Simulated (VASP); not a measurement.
# Ga2SnSe (P-4m2) in VASP: a series of runs

Ga2SnSe is run at these levels: PBE; tasks: single point.

All numbers are computed with VASP 6.6.1; they aren't measurements. Logs are shortened: lines on timing, memory, paths and dates and some standing lists are left out, and cuts for length are marked.

**1. The cell of the first run**

The structure is tetragonal, space group P-4m2 (No. 115). Conventional cell: a = 4.409 Å, b = 4.409 Å, c = 5.795 Å, α = 90.00°, β = 90.00°, γ = 90.00°. Within 3.5 Å of Ga (site symmetry 2mm) lie 2 Sn at 2.63 Å and 2 Se at 2.65 Å. Within 3.5 Å of Sn (site symmetry -4m2) lie 4 Ga at 2.63 Å. Within 3.5 Å of Se (site symmetry -4m2) lie 4 Ga at 2.65 Å.

**2. Single point, PBE**

File INCAR:

```
SYSTEM = Ga2SnSe
ALGO = Normal ; EDIFF = 1E-6
ENCUT = 500 ; GGA = PE
GGA_COMPAT = .FALSE. ; ISIF = 2
ISMEAR = 0 ; LASPH = .TRUE.
LCHARG = .TRUE. ; LELF = .TRUE.
LREAL = .FALSE. ; LVHAR = .TRUE.
LWAVE = .FALSE. ; NBANDS = 31
NELM = 120 ; PREC = Accurate
SIGMA = 0.15
```

File KPOINTS:

```
k-points
0
G
  4 4 3
  0 0 0
```

File POSCAR:

```
Ga2SnSe
1.0
    4.4090794651      0.0000000000      0.0000000000
    0.0000000000      4.4090794651      0.0000000000
    0.0000000000      0.0000000000      5.7947797066
Ga Sn Se
2 1 1
Direct
    0.5000000000      0.0000000000      0.7534132530
    0.0000000000      0.5000000000      0.2465867470
    0.0000000000      0.0000000000      0.0000000000
    0.5000000000      0.5000000000      0.5000000000
```

Potentials or basis: VASP PAW PBE potentials, release 64 (Ga_d, Sn_d, Se).

Run with:

```bash
cat potpaw_PBE.64/Ga_d/POTCAR potpaw_PBE.64/Sn_d/POTCAR potpaw_PBE.64/Se/POTCAR > POTCAR
mpirun -np 1 vasp_std > vasp.out
```

OUTCAR:

```text
SYSTEM = Ga2SnSe
   EDIFF = 1E-6
   ENCUT = 500
   GGA = PE
   ISIF = 2
   ISMEAR = 0
   LASPH = .TRUE.
   LREAL = .FALSE.
   NELM = 120
   PREC = Accurate

 ion  position               nearest neighbor table
   1  0.500  0.000  0.753-   3 2.63   3 2.63   4 2.65   4 2.65
   2  0.000  0.500  0.247-   3 2.63   3 2.63   4 2.65   4 2.65
   3  0.000  0.000  0.000-   1 2.63   2 2.63   2 2.63   1 2.63
   4  0.500  0.500  0.500-   1 2.65   2 2.65   1 2.65   2 2.65

  LATTYP: Found a simple tetragonal cell.
 ALAT       =     4.4090794651
 C/A-ratio  =     1.3142833447

  Lattice vectors:

 A1 = (   4.4090794651,   0.0000000000,   0.0000000000)
 A2 = (   0.0000000000,   4.4090794651,   0.0000000000)
 A3 = (   0.0000000000,   0.0000000000,   5.7947797066)

Analysis of symmetry for initial positions (statically):
=====================================================================
 Subroutine PRICEL returns:
 Original cell was already a primitive cell.

 Routine SETGRP: Setting up the symmetry group for a
 simple tetragonal supercell.

 Subroutine GETGRP returns: Found  8 space group operations
 (whereof  8 operations were pure point group operations)
 out of a pool of 16 trial point group operations.

The static configuration has the point symmetry D_2d.

Analysis of symmetry for dynamics (positions and initial velocities):
=====================================================================
 Subroutine PRICEL returns:
 Original cell was already a primitive cell.

 Routine SETGRP: Setting up the symmetry group for a
 simple tetragonal supercell.

 Subroutine GETGRP returns: Found  8 space group operations
 (whereof  8 operations were pure point group operations)
 out of a pool of 16 trial point group operations.

The dynamic configuration has the point symmetry D_2d.

 Subroutine INISYM returns: Found  8 space group operations
 (whereof  8 operations are pure point group operations),
 and found     1 'primitive' translations

----------------------------------------------------------------------------------------

                                     Primitive cell

  volume of cell :     112.6504

  direct lattice vectors                    reciprocal lattice vectors
     4.409079465  0.000000000  0.000000000     0.226804712  0.000000000  0.000000000
     0.000000000  4.409079465  0.000000000     0.000000000  0.226804712  0.000000000
     0.000000000  0.000000000  5.794779707     0.000000000  0.000000000  0.172569114

  length of vectors
     4.409079465  4.409079465  5.794779707     0.226804712  0.226804712  0.172569114

  position of ions in fractional coordinates (direct lattice)
     0.500000000  0.000000000  0.753413253
     0.000000000  0.500000000  0.246586747
     0.000000000  0.000000000  0.000000000
     0.500000000  0.500000000  0.500000000

  ion indices of the primitive-cell ions
   primitive index   ion index
                 1           1
                 2           2
                 3           3
                 4           4

----------------------------------------------------------------------------------------

 KPOINTS: k-points

Automatic generation of k-mesh.
 Grid dimensions read from file:
 generate k-points for:    4    4    3

 Generating k-lattice:

  Cartesian coordinates                     Fractional coordinates (reciprocal lattice)
     0.056701178  0.000000000  0.000000000     0.250000000  0.000000000  0.000000000
     0.000000000  0.056701178  0.000000000     0.000000000  0.250000000  0.000000000
     0.000000000  0.000000000  0.057523038     0.000000000  0.000000000  0.333333333

  Length of vectors
     0.056701178  0.056701178  0.057523038

  Shift w.r.t. Gamma in fractional coordinates (k-lattice)
     0.000000000  0.000000000  0.000000000

 Subroutine IBZKPT returns following result:
 ===========================================

 Found     12 irreducible k-points:

 Following reciprocal coordinates:
            Coordinates               Weight
  0.000000  0.000000  0.000000      1.000000
  0.250000  0.000000  0.000000      4.000000
  0.500000  0.000000  0.000000      2.000000
  0.250000  0.250000  0.000000      4.000000
  0.500000  0.250000  0.000000      4.000000
  0.500000  0.500000  0.000000      1.000000
  0.000000  0.000000  0.333333      2.000000
  0.250000  0.000000  0.333333      8.000000
  0.500000  0.000000  0.333333      4.000000
  0.250000  0.250000  0.333333      8.000000
  0.500000  0.250000  0.333333      8.000000
  0.500000  0.500000  0.333333      2.000000
   k-points           NKPTS =     12   k-points in BZ     NKDIM =     12   number of bands    NBANDS=     31
   number of dos      NEDOS =    301   number of ions     NIONS =      4
   total plane-waves  NPLWV =  43008
   dimension x,y,z NGX =    32 NGY =   32 NGZ =   42
   dimension x,y,z NGXF=    64 NGYF=   64 NGZF=   84
   ions per type =               2   1   1
   NGX,Y,Z   is equivalent  to a cutoff of  12.07, 12.07, 12.05 a.u.
   NGXF,Y,Z  is equivalent  to a cutoff of  24.13, 24.13, 24.10 a.u.
 SYSTEM =  Ga2SnSe
   PREC   = accura    normal or accurate (medium, high low for compatibility)
   ISTART =      0    job   : 0-new  1-cont  2-samecut
   ICHARG =      2    charge: 1-file 2-atom 10-const
   ISPIN  =      1    spin polarized calculation?
   LNONCOLLINEAR =      F non collinear calculations
   LSORBIT =      F    spin-orbit coupling
   LASPH  =      T    aspherical Exc in radial PAW
   ENCUT  =  500.0 eV  36.75 Ry    6.06 a.u.   8.04  8.04 10.57*2*pi/ulx,y,z
   NELM   =    120;   NELMIN=  2; NELMDL= -5     # of ELM steps
   EDIFF  = 0.1E-05   stopping-criterion for ELM
   LREAL  =      F    real-space projection
   EDIFFG = 0.1E-04   stopping-criterion for IOM
   NSW    =      0    number of steps for IOM
   IBRION =     -1    ionic relax: 0-MD 1-quasi-New 2-CG
   NFREE  =      0    steps in history (QN), initial steepest desc. (CG)
   ISIF   =      2    stress and relaxation
   ISYM   =      2    0-nonsym 1-usesym 2-fastsym
   POTIM  = 0.5000    time-step for ionic-motion
   TEBEG  =    0.0;   TEEND  =   0.0 temperature during run
   PSTRESS=    0.0 pullay stress
   NELECT =      46.0000    total number of electrons
   NUPDOWN=      -1.0000    fix difference up-down
   EMIN   =  10.00;   EMAX   =-10.00  energy-range for DOS
   EFERMI =   0.00;   METHOD = LEGACY
   ISMEAR =     0;   SIGMA  =   0.15  broadening in eV -4-tet -1-fermi 0-gaus
   EFERMI_NEDOS =   21; number of points for ismear=-14 and -15
   IALGO  =     38    algorithm
   IMIX   =      4    mixing-type and parameters
     AMIX     =   0.40;   BMIX     =  1.00
     AMIX_MAG =   1.60;   BMIX_MAG =  1.00
  volume/ion in A,a.u.               =      28.16       190.05
  Fermi-wavevector in a.u.,A,eV,Ry     =   1.214553  2.295173 20.070488  1.475139
  Thomas-Fermi vector in A             =   2.349969
   LORBIT       =      0    0 simple, 1 ext, 2 COOP (PROOUT), +10 PAW based schemes
   GGA     = PE    functional components
   LHFCALC =     F    Hartree Fock is set to
   AEXX    =    0.0000 exact exchange contribution
   IVDW    =     0    specifies the selected vdW correction
   LEPSILON=     F    determine dielectric tensor
   LRPA    =     F    only Hartree local field effects (RPA)
 non-spin polarized calculation
 Gauss-broadening in eV      SIGMA  =   0.15
  energy-cutoff  :      500.00
  volume of cell :      112.65
 maximum number of plane-waves:      2884
   NGX = 17   NGY = 17   NGZ = 21

 number of electron      45.9999991 magnetization

 Free energy of the ion-electron system (eV)
  ---------------------------------------------------
  ext. energy  EPLUGINS =         0.00000000
  ---------------------------------------------------
  free energy    TOTEN  =       -13.79737069 eV

  energy without entropy =      -13.77917474  energy(sigma->0) =      -13.78827272

 E-fermi :   3.7801     XC(G=0):  -8.9556

 val. band max:        3.6981963385   @ k =   0.2500   0.0000   0.0000
 cond. band min:       3.8358581415   @ k =   0.5000   0.0000   0.3333
 fundamental gap:      0.1376618031
 Fermi energy:         3.7801249698

 k-point     1 :       0.0000    0.0000    0.0000
  band No.  band energies     occupation
      1     -17.1411      2.00000
      2     -17.1152      2.00000
      3     -17.1152      2.00000
      4     -17.0839      2.00000
      5     -17.0832      2.00000
      6     -11.3543      2.00000
[... 23 lines left out ...]
     30       9.9431      0.00000
     31      12.2409      0.00000

 k-point     2 :       0.2500    0.0000    0.0000
  band No.  band energies     occupation
      1     -17.1367      2.00000
      2     -17.1184      2.00000
      3     -17.1153      2.00000
      4     -17.0845      2.00000
      5     -17.0818      2.00000
      6     -11.3769      2.00000
[... 23 lines left out ...]
     30      10.6001      0.00000
     31      10.7843      0.00000

 k-point     3 :       0.5000    0.0000    0.0000
  band No.  band energies     occupation
      1     -17.1324      2.00000
      2     -17.1216      2.00000
      3     -17.1154      2.00000
      4     -17.0858      2.00000
      5     -17.0796      2.00000
      6     -11.3960      2.00000
[... 23 lines left out ...]
     30       9.4908      0.00000
     31       9.9591      0.00000

 k-point     4 :       0.2500    0.2500    0.0000
  band No.  band energies     occupation
      1     -17.1321      2.00000
      2     -17.1185      2.00000
      3     -17.1184      2.00000
      4     -17.0859      2.00000
      5     -17.0799      2.00000
      6     -11.3987      2.00000
[... 227 lines left out ...]
     30       9.3781      0.00000
     31      10.4750      0.00000

 k-point    11 :       0.5000    0.2500    0.3333
  band No.  band energies     occupation
      1     -17.1276      2.00000
      2     -17.1218      2.00000
      3     -17.1186      2.00000
      4     -17.0873      2.00000
      5     -17.0776      2.00000
      6     -11.4164      2.00000
[... 23 lines left out ...]
     30       9.5993      0.00000
     31      10.2122      0.00000

 k-point    12 :       0.5000    0.5000    0.3333
  band No.  band energies     occupation
      1     -17.1228      2.00000
      2     -17.1218      2.00000
      3     -17.1218      2.00000
      4     -17.0887      2.00000
      5     -17.0757      2.00000
      6     -11.4324      2.00000
[... 23 lines left out ...]
     30       9.9535      0.00000
     31      11.8060      0.00000

------------------------ aborting loop because EDIFF is reached ----------------------------------------

  FORCE on cell =-STRESS in cart. coord.  units (eV):
  Direction    XX          YY          ZZ          XY          YZ          ZX
  --------------------------------------------------------------------------------------
  -------------------------------------------------------------------------------------
  Total        0.4207532      0.4207532      0.0476531      0.0000000      0.0000000     -0.0000000
  in kB        5.9841878      5.9841878      0.6777484      0.0000000      0.0000000     -0.0000000
  external PRESSURE =       4.2153747 kB  Pullay stress =       0.0000000 kB

 VOLUME and BASIS-vectors are now :
 -----------------------------------------------------------------------------
  energy-cutoff  :      500.00
  volume of cell :      112.65
      direct lattice vectors                 reciprocal lattice vectors
     4.409079465  0.000000000  0.000000000     0.226804712  0.000000000  0.000000000
     0.000000000  4.409079465  0.000000000     0.000000000  0.226804712  0.000000000
     0.000000000  0.000000000  5.794779707     0.000000000  0.000000000  0.172569114

 POSITION                                       TOTAL-FORCE (eV/Angst)
 -----------------------------------------------------------------------------------
      2.20454      0.00000      4.36586         0.000000     -0.000000      0.057554
      0.00000      2.20454      1.42892        -0.000000     -0.000000     -0.057554
      0.00000      0.00000      0.00000         0.000000     -0.000000      0.000000
      2.20454      2.20454      2.89739         0.000000      0.000000      0.000000
 -----------------------------------------------------------------------------------
    total drift:                               -0.000000      0.000000      0.000000

  FREE ENERGIE OF THE ION-ELECTRON SYSTEM (eV)
  ---------------------------------------------------
  free  energy   TOTEN  =       -13.7973706913 eV

  energy  without entropy=      -13.7791747440  energy(sigma->0) =      -13.78827272
```

Wall time 20 s (1 thread of Intel Xeon 8481C, shared host); peak memory 0.21 GiB.

What came out:

| Property | Result |
| --- | --- |
| Free energy | -13.7974 eV |
| Pressure | 0.4 GPa |
| Largest force | 0.058 eV/Å |
| Band gap on the k mesh | zero (bands 23 and 24 overlap by 0.01 eV) |

Forces on the atoms (eV/Å):
```
Ga   0.000  0.000  0.058
Ga   0.000  0.000 -0.058
Sn   0.000  0.000  0.000
Se   0.000  0.000  0.000
```

Stress tensor (GPa, compression positive):
```
0.60 0.00 0.00
0.00 0.60 0.00
0.00 0.00 0.07
```

Caveat: the k points lie up to 0.36 Å⁻¹ apart; spin-orbit coupling is left out, which moves the levels of the heavy elements.

**3. Single point, PBE**

This run uses another cell than the first one, of 28.44 Å³/atom.

File INCAR:

```
ALGO     = Normal         # electronic algorithm
EDIFF    = 1E-6           # SCF threshold, eV
ENCUT    = 500            # plane-wave cutoff, eV
GGA      = PE             # functional
GGA_COMPAT= F            
ISIF     = 2              # what is computed and relaxed
ISMEAR   = 0              # smearing method
LASPH    = T              # aspherical terms in the spheres
LCHARG   = F              # write CHGCAR
LREAL    = F              # projectors in reciprocal space
LWAVE    = F              # write WAVECAR
NBANDS   = 31             # bands
NELM     = 120            # most SCF steps
PREC     = Accurate       # precision mode
SIGMA    = 0.15           # smearing width, eV
```

File KPOINTS:

```
k-points
0
Gamma
  4 4 2
```

File POSCAR:

```
Ga2SnSe
1.0
    4.4152959392      0.0000000000      0.0000000000
    0.0000000000      4.4152959392      0.0000000000
    0.0000000000      0.0000000000      5.8349172904
Ga Sn Se
2 1 1
Direct
    0.0000000000      0.5000000000      0.2519517453
    0.5000000000      0.0000000000      0.7480482547
    0.5000000000      0.5000000000      0.5000000000
    0.0000000000      0.0000000000      0.0000000000
```

Potentials or basis: VASP PAW PBE potentials, release 64 (Ga_d, Sn_d, Se).

Run with:

```bash
cat potpaw_PBE.64/Ga_d/POTCAR potpaw_PBE.64/Sn_d/POTCAR potpaw_PBE.64/Se/POTCAR > POTCAR
mpirun -np 1 vasp_std > vasp.out
```

Run time: 45 s. Hardware: 1 thread of Intel Xeon 8481C, shared host; peak memory 0.22 GiB.

Results (log left out):

| Property | Result |
| --- | --- |
| Free energy | -13.8605 eV |
| Pressure | 0.1 GPa |
| Largest force | 0.015 eV/Å |
| Band gap on the k mesh | zero (bands 23 and 24 overlap by 0.20 eV) |

Forces in eV/Å, atoms in the order of the input:
```
Ga   0.000  0.000  0.015
Ga   0.000  0.000 -0.015
Sn   0.000  0.000  0.000
Se   0.000  0.000  0.000
```

Levels at points of the mesh, in eV from the Fermi level:
| k point | band 19 | band 20 | band 21 | band 22 | band 23 | band 24 | band 25 | band 26 | band 27 | band 28 |
| --- | --- | --- | --- | --- | --- | --- | --- | --- | --- | --- |
| (0.00, 0.00, 0.00) | -3.43 | -3.43 | -0.98 | -0.83 | 0.08 | 0.08 | 1.46 | 1.75 | 3.02 | 3.11 |
| (0.50, 0.00, 0.00) | -4.87 | -3.40 | -3.02 | -2.66 | -0.26 | 0.91 | 2.79 | 3.84 | 3.94 | 4.09 |
| (0.50, 0.50, 0.00) | -6.72 | -3.60 | -2.57 | -2.57 | -1.27 | 0.94 | 1.34 | 1.34 | 2.18 | 6.67 |
| (0.00, 0.00, 0.50) | -3.63 | -3.21 | -3.21 | -0.72 | -0.72 | 0.29 | 1.37 | 3.12 | 3.22 | 4.72 |
| (0.50, 0.00, 0.50) | -5.98 | -2.98 | -2.00 | -0.84 | -0.37 | -0.12 | 1.38 | 3.45 | 3.89 | 4.04 |
| (0.50, 0.50, 0.50) | -6.57 | -3.94 | -3.31 | -3.31 | -2.19 | 3.31 | 3.31 | 3.43 | 3.75 | 5.70 |

Caveat: the k points lie up to 0.54 Å⁻¹ apart; spin-orbit coupling is left out, which moves the levels of the heavy elements.

The gap in the log of VASP goes by the Fermi energy; the results here count the filled bands.